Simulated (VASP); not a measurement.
# GaSb3: single point with PBE

Crystal: GaSb3.

```
Ga Sb
1.0
     5.36922    0.00000    0.00000
     0.00000    5.36922    0.00000
     0.00000    0.00000    5.36922
Ga Sb
1 3
Direct
  0.50000 0.50000 0.50000
  0.00000 0.50000 0.50000
  0.50000 0.00000 0.50000
  0.50000 0.50000 0.00000
```

The cell was generated, and may not be a known phase.

| Item | Value |
| --- | --- |
| Program | VASP 6.6.1 |
| Task | single point |
| Functional | PBE |
| Potentials or basis | VASP PAW PBE potentials, release 64 (Ga_d, Sb) |
| Cutoff | 500 eV |
| k mesh | 4 × 4 × 4 |
| Occupations | gaussian, width 0.2 eV |
| Spin | no spin polarisation |
| Dipole correction | no |
| Further INCAR settings | ALGO = Normal; EDIFF = 1e-06; NBANDS = 22 |

```json
{"Pressure": "0.7 GPa", "Band gap on the k mesh": "zero (bands 14 and 15 overlap by 1.74 eV)"}
```

Levels at points of the mesh, in eV from the Fermi level:
```tsv
k point	band 12	band 13	band 14	band 15	band 16	band 17
(0.00, 0.00, 0.00)	-2.61	0.44	0.44	0.44	0.93	0.93
(0.50, 0.00, 0.00)	-0.98	-0.69	-0.69	-0.27	0.79	0.79
(0.50, 0.50, 0.00)	-0.58	-0.58	-0.57	-0.57	1.11	2.34
(0.50, 0.50, 0.50)	-2.58	1.18	1.18	2.39	2.39	2.39
```

Run time: 37 s on 1 thread of Intel Xeon 8481C, on a shared host, peak memory 0.25 GiB.

Caveat: spin-orbit coupling is left out, which moves the levels of the heavy elements.
